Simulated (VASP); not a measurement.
# GaSb in VASP: relaxation of the atoms with PBE+D3(BJ)

Aim: the relaxation of the atoms of GaSb with PBE+D3(BJ).

All numbers are computed with VASP 6.6.1; they aren't measurements. Logs are shortened: lines on timing, memory, paths and dates and some standing lists are left out, and cuts for length are marked.

## (1) The cell of the first run

The cell holds a slab with vacuum, 4 atoms: a = 4.349 Å, b = 4.349 Å, c = 18.910 Å, α = 90.00°, β = 90.00°, γ = 120.00°.

## (2) Relaxation of the atoms, PBE+D3(BJ) (layers slid over each other)

The input, INCAR:

```
PREC = Accurate ; ENCUT = 450
EDIFF = 1E-7 ; ISMEAR = 0
SIGMA = 0.05 ; LREAL = False
LASPH = True ; NELM = 120
ALGO = Normal ; ISIF = 2
LWAVE = False ; LCHARG = False
LDIPOL = True ; IDIPOL = 3
DIPOL = 0.5 0.5 0.348 ; GGA = PE
IVDW = 12 ; IBRION = 2
NSW = 40 ; EDIFFG = -0.003
GGA_COMPAT = False ; NELMIN = 4
NELMDL = -8
```

The input, KPOINTS:

```
regular mesh
0
Gamma
  6 6 1
```

The input, POSCAR:

```
GaSb
1.0
    4.3491655765      0.0000000000      0.0000000000
   -2.1745827882      3.7664878745      0.0000000000
    0.0000000000      0.0000000000     18.9102903910
Ga Sb
2 2
Selective dynamics
Direct
    0.3333333333      0.6666666667      0.2886438535  F F T
    0.2222222222      1.6666666667      0.4618889847  F F T
    0.6666666667      0.3333333333      0.2379656741  F F F
    0.5555555556      1.3333333333      0.4028114616  F F T
```

Potentials or basis: VASP PAW PBE potentials, release 64 (Ga_d, Sb).

Run with:

```sh
$ cat potpaw_PBE.64/Ga_d/POTCAR potpaw_PBE.64/Sb/POTCAR > POTCAR
$ mpirun -np 1 vasp_std > vasp.out
```

OUTCAR:

```text
PREC = Accurate
   ENCUT = 450
   EDIFF = 1E-7
   ISMEAR = 0
   LREAL = False
   LASPH = True
   NELM = 120
   ISIF = 2
   GGA = PE
   IVDW = 12
   IBRION = 2
   NSW = 40
   EDIFFG = -0.003
   NELMIN = 4
   NELMDL = -8
 IVDW          = 12

 ion  position               nearest neighbor table
   1  0.333  0.667  0.289-   3 2.69   3 2.69   3 2.69   4 3.02   4 3.35
   2  0.222  0.667  0.462-   4 2.75   4 2.75   4 2.75
   3  0.667  0.333  0.238-   1 2.69   1 2.69   1 2.69   4 3.15
   4  0.556  0.333  0.403-   2 2.75   2 2.75   2 2.75   1 3.02   3 3.15   1 3.35

  LATTYP: Found a hexagonal cell.
 ALAT       =     4.3491655765
 C/A-ratio  =     4.3480272384

  Lattice vectors:

 A1 = (   4.3491655765,   0.0000000000,   0.0000000000)
 A2 = (  -2.1745827882,   3.7664878745,   0.0000000000)
 A3 = (   0.0000000000,   0.0000000000,  18.9102903910)

Analysis of symmetry for initial positions (statically):
=====================================================================
 Subroutine PRICEL returns:
 Original cell was already a primitive cell.

 Routine SETGRP: Setting up the symmetry group for a
 hexagonal supercell.

 Subroutine GETGRP returns: Found  1 space group operations
 (whereof  1 operations were pure point group operations)
 out of a pool of 24 trial point group operations.

The static configuration has the point symmetry C_1 .

Analysis of symmetry for dynamics (positions and initial velocities):
=====================================================================
 Subroutine PRICEL returns:
 Original cell was already a primitive cell.

 Routine SETGRP: Setting up the symmetry group for a
 hexagonal supercell.

 Subroutine GETGRP returns: Found  1 space group operations
 (whereof  1 operations were pure point group operations)
 out of a pool of 24 trial point group operations.

The dynamic configuration has the point symmetry C_1 .

Analysis of constrained symmetry for selective dynamics:
=====================================================================
 Subroutine PRICEL returns:
 Original cell was already a primitive cell.

 Routine SETGRP: Setting up the symmetry group for a
 hexagonal supercell.

 Subroutine GETGRP returns: Found  1 space group operations
 (whereof  1 operations were pure point group operations)
 out of a pool of 24 trial point group operations.
[... 114 lines left out ...]
   EFERMI =   0.00;   METHOD = LEGACY
   ISMEAR =     0;   SIGMA  =   0.05  broadening in eV -4-tet -1-fermi 0-gaus
   EFERMI_NEDOS =   21; number of points for ismear=-14 and -15
   IALGO  =     38    algorithm
   IMIX   =      4    mixing-type and parameters
     AMIX     =   0.40;   BMIX     =  1.00
     AMIX_MAG =   1.60;   BMIX_MAG =  1.00
  volume/ion in A,a.u.               =      77.44       522.61
  Fermi-wavevector in a.u.,A,eV,Ry     =   0.798906  1.509713  8.683919  0.638250
  Thomas-Fermi vector in A             =   1.905907
   LORBIT       =      0    0 simple, 1 ext, 2 COOP (PROOUT), +10 PAW based schemes
   GGA     = PE    functional components
   LHFCALC =     F    Hartree Fock is set to
   AEXX    =    0.0000 exact exchange contribution
   IVDW    =    12    specifies the selected vdW correction
   LEPSILON=     F    determine dielectric tensor
   LRPA    =     F    only Hartree local field effects (RPA)
 conjugate gradient relaxation of ions
 non-spin polarized calculation
 Gauss-broadening in eV      SIGMA  =   0.05
  energy-cutoff  :      450.00
  volume of cell :      309.77
 maximum number of plane-waves:      6743
   NGX = 15   NGY = 15   NGZ = 65

 dipolmoment           0.000000      0.000000     -0.001161 electrons x Angstroem

--------------------------------------- Ionic step        1  -------------------------------------------

 number of electron      36.0000012 magnetization

 Free energy of the ion-electron system (eV)
  ---------------------------------------------------
  ext. energy  EPLUGINS =         0.00000000
  ---------------------------------------------------
  free energy    TOTEN  =       -13.23634561 eV

  energy without entropy =      -13.23478181  energy(sigma->0) =      -13.23556371

------------------------ aborting loop because EDIFF is reached ----------------------------------------

 Edisp (eV)   -0.93141

 E8    (eV) :    -0.4555
[... 111 lines left out ...]
  FREE ENERGIE OF THE ION-ELECTRON SYSTEM (eV)
  ---------------------------------------------------
  free  energy   TOTEN  =       -14.1946186355 eV

  energy  without entropy=      -14.1929416731  energy(sigma->0) =      -14.19378015

 vacuum level on the upper side and lower side of the slab       (xc-potential included)         0.075        -0.090

[... ionic steps 4 to 7 ...]

--------------------------------------- Ionic step        8  -------------------------------------------

 number of electron      35.9999999 magnetization

------------------------ aborting loop because EDIFF is reached ----------------------------------------
[... 79 lines left out ...]
--------------------------------------- Ionic step       10  -------------------------------------------

 number of electron      36.0000005 magnetization

 dipolmoment           0.000000      0.000000      0.014267 electrons x Angstroem

 Free energy of the ion-electron system (eV)
  ---------------------------------------------------
  ext. energy  EPLUGINS =         0.00000000
  ---------------------------------------------------
  free energy    TOTEN  =       -13.26579387 eV

  energy without entropy =      -13.26294958  energy(sigma->0) =      -13.26437172

 E-fermi :  -0.9794     XC(G=0):  -4.0665

 val. band max:       -0.9987207442   @ k =   0.5000   0.5000   0.0000
 cond. band min:      -0.7457558264   @ k =   0.0000   0.5000   0.0000
 fundamental gap:      0.2529649178
 Fermi energy:        -0.9793703711

 k-point     1 :       0.0000    0.0000    0.0000
  band No.  band energies     occupation
      1     -15.8598      2.00000
      2     -15.8519      2.00000
      3     -15.8402      2.00000
      4     -15.8298      2.00000
      5     -15.8154      2.00000
      6     -15.4433      2.00000
[... 489 lines left out ...]
     21       1.7507      0.00000
     22       3.5755      0.00000

------------------------ aborting loop because EDIFF is reached ----------------------------------------

 vacuum level on the upper side and lower side of the slab       (xc-potential included)        -0.007        -0.138

 Edisp (eV)   -0.93611

 E8    (eV) :    -0.4579

  FORCE on cell =-STRESS in cart. coord.  units (eV):
  Direction    XX          YY          ZZ          XY          YZ          ZX
  --------------------------------------------------------------------------------------
  -------------------------------------------------------------------------------------
  Total      -0.85364    -0.97940    -0.05545     0.02105     0.13091    -0.86945
  in kB      -4.41515    -5.06560    -0.28681     0.10889     0.67710    -4.49690
  external pressure =       -3.26 kB  Pullay stress =        0.00 kB
[... 19 lines left out ...]
  FREE ENERGIE OF THE ION-ELECTRON SYSTEM (eV)
  ---------------------------------------------------
  free  energy   TOTEN  =       -14.2019009527 eV

  energy  without entropy=      -14.1990566610  energy(sigma->0) =      -14.20047881

 reached required accuracy - stopping structural energy minimisation

 vacuum level on the upper side and lower side of the slab         3.370         3.235
```

CONTCAR:

```text
GaSb
   1.00000000000000
     4.3491655764999999    0.0000000000000000    0.0000000000000000
    -2.1745827881999999    3.7664878745000001    0.0000000000000000
     0.0000000000000000    0.0000000000000000   18.9102903910000002
  Ga              Sb
     2     2
Selective dynamics
Direct
     0.3333333332999970    0.6666666667000030    0.2953406856129500   F   F   T
     0.2222222222000028    0.6666666667000030    0.4652034862329731   F   F   T
     0.6666666667000030    0.3333333332999970    0.2379656741000034   F   F   F
     0.5555555556000016    0.3333333332999970    0.3990409280004553   F   F   T

  0.00000000E+00  0.00000000E+00  0.00000000E+00
  0.00000000E+00  0.00000000E+00  0.00000000E+00
  0.00000000E+00  0.00000000E+00  0.00000000E+00
  0.00000000E+00  0.00000000E+00  0.00000000E+00
```

It took 25 min on 1 thread of Intel Xeon 8259CL, shared host; peak memory 0.43 GiB.

What came out:

- Free energy: -14.2019 eV
- Energy gained by relaxing: 8.5 meV/atom
- Ionic steps: 10
- Band gap on the k mesh: zero (bands 18 and 19 overlap by 0.43 eV)
- Dispersion energy per atom: -0.234 eV

Step by step:
```
step  energy change (eV)  largest force on free atoms (eV/Å)  pressure (GPa)
   1              0.0000                              0.3494           -0.18
   2             -0.0085                              0.3032           -0.20
   3             -0.0269                              0.1573           -0.24
   4             -0.0265                              0.1923           -0.24
   5             -0.0333                              0.0546           -0.25
   6             -0.0334                              0.0540           -0.25
   7             -0.0337                              0.0395           -0.26
   8             -0.0340                              0.0213           -0.30
   9             -0.0341                              0.0123           -0.31
  10             -0.0341                              0.0008           -0.33
```

Final structure:
```
Ga Sb
1.0
     4.34917    0.00000    0.00000
    -2.17458    3.76649    0.00000
     0.00000    0.00000   18.91029
Ga Sb
2 2
Direct
  0.33333 0.66667 0.29534
  0.22222 0.66667 0.46520
  0.66667 0.33333 0.23797
  0.55556 0.33333 0.39904
```

Caveat: the cell differs from its parent crystal (layers slid over each other); spin-orbit coupling is left out, which moves the levels of the heavy elements.
